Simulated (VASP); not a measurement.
# MgO (Fm-3m) in VASP: single point with PBE

Aim: the single point of MgO with PBE.

All numbers are computed with VASP 6.6.1; they aren't measurements. Logs are shortened: lines on timing, memory, paths and dates and some standing lists are left out, and cuts for length are marked.

## Step 1: The cell of the first run

It takes space group Fm-3m (No. 225, cubic). The conventional cell has a = 4.210 Å, b = 4.210 Å, c = 4.210 Å, α = 90.00°, β = 90.00°, γ = 90.00°. Within 2.8 Å of Mg (site symmetry m-3m) lie 6 O at 2.10 Å. O (site symmetry m-3m) has 6 Mg at 2.10 Å within 2.8 Å.

## Step 2: Single point, PBE (9.33 Å³/atom)

INCAR

```
SYSTEM = MgO
PREC = Accurate
ENCUT = 840
EDIFF = 1E-6
ISMEAR = 0
SIGMA = 0.01
LREAL = .False.
LASPH = .True.
NELM = 120
ALGO = Normal
ISIF = 2
LWAVE = .False.
LCHARG = .False.
GGA = PE
NBANDS = 15
GGA_COMPAT = .False.
```

KPOINTS

```
Automatic mesh
0
Gamma
  10 10 10
  0 0 0
```

POSCAR

```
MgO
1.0
    0.0000000000      2.1050000000      2.1050000000
    2.1050000000      0.0000000000      2.1050000000
    2.1050000000      2.1050000000      0.0000000000
Mg O
1 1
Direct
    0.0000000000      0.0000000000      0.0000000000
    0.5000000000      0.5000000000      0.5000000000
```

Potentials or basis: VASP PAW PBE potentials, release 64 (Mg_sv, O).

On the command line:

```
cat potpaw_PBE.64/Mg_sv/POTCAR potpaw_PBE.64/O/POTCAR > POTCAR
mpirun -np 1 vasp_std > vasp.out
```

OUTCAR:

```text
SYSTEM = MgO
   PREC = Accurate
   ENCUT = 840
   EDIFF = 1E-6
   ISMEAR = 0
   LREAL = .False.
   LASPH = .True.
   NELM = 120
   ISIF = 2
   GGA = PE

 ion  position               nearest neighbor table
   1  0.000  0.000  0.000-   2 2.10   2 2.10   2 2.10   2 2.10   2 2.10   2 2.10
   2  0.500  0.500  0.500-   1 2.10   1 2.10   1 2.10   1 2.10   1 2.10   1 2.10

  LATTYP: Found a face centered cubic cell.
 ALAT       =     4.2100000000

  Lattice vectors:

 A1 = (   0.0000000000,   2.1050000000,   2.1050000000)
 A2 = (   2.1050000000,   0.0000000000,   2.1050000000)
 A3 = (   2.1050000000,   2.1050000000,   0.0000000000)

Analysis of symmetry for initial positions (statically):
=====================================================================
 Subroutine PRICEL returns:
 Original cell was already a primitive cell.

 Routine SETGRP: Setting up the symmetry group for a
 face centered cubic supercell.

 Subroutine GETGRP returns: Found 48 space group operations
 (whereof 48 operations were pure point group operations)
 out of a pool of 48 trial point group operations.

The static configuration has the point symmetry O_h .

Analysis of symmetry for dynamics (positions and initial velocities):
=====================================================================
 Subroutine PRICEL returns:
 Original cell was already a primitive cell.

 Routine SETGRP: Setting up the symmetry group for a
 face centered cubic supercell.

 Subroutine GETGRP returns: Found 48 space group operations
 (whereof 48 operations were pure point group operations)
 out of a pool of 48 trial point group operations.

The dynamic configuration has the point symmetry O_h .

 Subroutine INISYM returns: Found 48 space group operations
 (whereof 48 operations are pure point group operations),
 and found     1 'primitive' translations

----------------------------------------------------------------------------------------

                                     Primitive cell

  volume of cell :      18.6546

  direct lattice vectors                    reciprocal lattice vectors
     0.000000000  2.105000000  2.105000000    -0.237529691  0.237529691  0.237529691
     2.105000000  0.000000000  2.105000000     0.237529691 -0.237529691  0.237529691
     2.105000000  2.105000000  0.000000000     0.237529691  0.237529691 -0.237529691

  length of vectors
     2.976919549  2.976919549  2.976919549     0.411413493  0.411413493  0.411413493

  position of ions in fractional coordinates (direct lattice)
[... 83 lines left out ...]
   IBRION =     -1    ionic relax: 0-MD 1-quasi-New 2-CG
   NFREE  =      0    steps in history (QN), initial steepest desc. (CG)
   ISIF   =      2    stress and relaxation
   ISYM   =      2    0-nonsym 1-usesym 2-fastsym
   POTIM  = 0.5000    time-step for ionic-motion
   TEBEG  =    0.0;   TEEND  =   0.0 temperature during run
   PSTRESS=    0.0 pullay stress
   NELECT =      16.0000    total number of electrons
   NUPDOWN=      -1.0000    fix difference up-down
   EMIN   =  10.00;   EMAX   =-10.00  energy-range for DOS
   EFERMI =   0.00;   METHOD = LEGACY
   ISMEAR =     0;   SIGMA  =   0.01  broadening in eV -4-tet -1-fermi 0-gaus
   EFERMI_NEDOS =   21; number of points for ismear=-14 and -15
   IALGO  =     38    algorithm
   IMIX   =      4    mixing-type and parameters
     AMIX     =   0.40;   BMIX     =  1.00
     AMIX_MAG =   1.60;   BMIX_MAG =  1.00
  volume/ion in A,a.u.               =       9.33        62.94
  Fermi-wavevector in a.u.,A,eV,Ry     =   1.555438  2.939352 32.917767  2.419388
  Thomas-Fermi vector in A             =   2.659379
   LORBIT       =      0    0 simple, 1 ext, 2 COOP (PROOUT), +10 PAW based schemes
   GGA     = PE    functional components
   LHFCALC =     F    Hartree Fock is set to
   AEXX    =    0.0000 exact exchange contribution
   IVDW    =     0    specifies the selected vdW correction
   LEPSILON=     F    determine dielectric tensor
   LRPA    =     F    only Hartree local field effects (RPA)
 non-spin polarized calculation
 Gauss-broadening in eV      SIGMA  =   0.01
  energy-cutoff  :      840.00
  volume of cell :       18.65
 maximum number of plane-waves:      1056
   NGX = 13   NGY = 13   NGZ = 13

 number of electron      15.9999995 magnetization

 Free energy of the ion-electron system (eV)
  ---------------------------------------------------
  ext. energy  EPLUGINS =         0.00000000
  ---------------------------------------------------
  free energy    TOTEN  =       -11.87384259 eV

  energy without entropy =      -11.87384259  energy(sigma->0) =      -11.87384259

 E-fermi :   3.1230     XC(G=0): -11.3985

 val. band max:        2.9260591722   @ k =   0.0000   0.0000   0.0000
 cond. band min:       7.6801422169   @ k =   0.0000   0.0000   0.0000
 fundamental gap:      4.7540830447
 Fermi energy:         3.1230203847

 k-point     1 :       0.0000    0.0000    0.0000
  band No.  band energies     occupation
      1     -69.3363      2.00000
      2     -36.0613      2.00000
      3     -36.0613      2.00000
      4     -36.0613      2.00000
      5     -14.3297      2.00000
      6       2.9261      2.00000
      7       2.9261      2.00000
      8       2.9261      2.00000
      9       7.6801      0.00000
     10      18.7404      0.00000
     11      18.7404      0.00000
     12      18.7404      0.00000
     13      22.6572      0.00000
     14      24.4399      0.00000
[... 401 lines left out ...]
      2     -36.1229      2.00000
      3     -36.0862      2.00000
      4     -36.0837      2.00000
      5     -13.0857      2.00000
      6      -0.6379      2.00000
      7       1.6280      2.00000
      8       1.8460      2.00000
      9      12.5281      0.00000
     10      13.1180      0.00000
     11      16.5659      0.00000
     12      21.1421      0.00000
     13      21.3477      0.00000
     14      27.8380      0.00000
     15      29.9537      0.00000

 [... further k-points ...]
[... 5 lines left out ...]
  --------------------------------------------------------------------------------------
  -------------------------------------------------------------------------------------
  Total        0.5858247      0.5858247      0.5858247      0.0000000     -0.0000000     -0.0000000
  in kB       50.3143607     50.3143607     50.3143607      0.0000000     -0.0000000     -0.0000000
  external PRESSURE =      50.3143607 kB  Pullay stress =       0.0000000 kB

 VOLUME and BASIS-vectors are now :
 -----------------------------------------------------------------------------
  energy-cutoff  :      840.00
  volume of cell :       18.65
      direct lattice vectors                 reciprocal lattice vectors
     0.000000000  2.105000000  2.105000000    -0.237529691  0.237529691  0.237529691
     2.105000000  0.000000000  2.105000000     0.237529691 -0.237529691  0.237529691
     2.105000000  2.105000000  0.000000000     0.237529691  0.237529691 -0.237529691

 POSITION                                       TOTAL-FORCE (eV/Angst)
 -----------------------------------------------------------------------------------
      0.00000      0.00000      0.00000         0.000000      0.000000     -0.000000
      2.10500      2.10500      2.10500        -0.000000     -0.000000      0.000000
 -----------------------------------------------------------------------------------
    total drift:                                0.000000      0.000000      0.000000

  FREE ENERGIE OF THE ION-ELECTRON SYSTEM (eV)
  ---------------------------------------------------
  free  energy   TOTEN  =       -11.8738425915 eV

  energy  without entropy=      -11.8738425915  energy(sigma->0) =      -11.87384259
```

OSZICAR:

```text
N       E                     dE             d eps       ncg     rms          rms(c)
DAV:   1     0.160149933510E+03    0.16015E+03   -0.13349E+04  1410   0.177E+03
DAV:   2    -0.751630596415E+01   -0.16767E+03   -0.15760E+03  1648   0.441E+02
DAV:   3    -0.133778376555E+02   -0.58615E+01   -0.58202E+01  1883   0.785E+01
DAV:   4    -0.134773010530E+02   -0.99463E-01   -0.99453E-01  1593   0.968E+00
DAV:   5    -0.134788986715E+02   -0.15976E-02   -0.15976E-02  1796   0.104E+00    0.860E+00
DAV:   6    -0.118959106992E+02    0.15830E+01   -0.25625E+00  1501   0.148E+01    0.282E+00
DAV:   7    -0.118842544481E+02    0.11656E-01   -0.14152E-01  1655   0.348E+00    0.172E+00
DAV:   8    -0.118749111087E+02    0.93433E-02   -0.38915E-02  1732   0.224E+00    0.347E-01
DAV:   9    -0.118736492390E+02    0.12619E-02   -0.37112E-03  1578   0.568E-01    0.993E-02
DAV:  10    -0.118738552207E+02   -0.20598E-03   -0.31311E-04  1704   0.181E-01    0.483E-02
DAV:  11    -0.118738426563E+02    0.12564E-04   -0.26730E-05  1760   0.498E-02    0.620E-03
DAV:  12    -0.118738425915E+02    0.64779E-07   -0.61508E-07  1286   0.103E-02
   1 F= -.11873843E+02 E0= -.11873843E+02  d E =-.561637-173
```

Wall time 17 s (1 thread of AMD EPYC 7R13 (Zen 3), shared host); peak memory 0.14 GiB.

What came out:

```
Free energy            : -11.8738 eV
Pressure               : 5.0 GPa
Band gap on the k mesh : 4.75 eV
```

Levels at points of the mesh, in eV from the valence-band top:
```csv
k point,band 4,band 5,band 6,band 7,band 8,band 9,band 10,band 11,band 12,band 13
"(0.00, 0.00, 0.00)",-38.99,-17.26,0.00,0.00,0.00,4.75,15.81,15.81,15.81,19.73
"(0.50, 0.00, 0.00)",-39.00,-15.94,-4.62,-0.66,-0.66,7.92,12.63,16.35,16.35,20.97
"(0.50, 0.50, 0.00)",-39.02,-15.72,-4.06,-1.34,-1.34,9.13,10.02,13.12,19.02,19.02
```

Caveat: the cell stands under pressure.
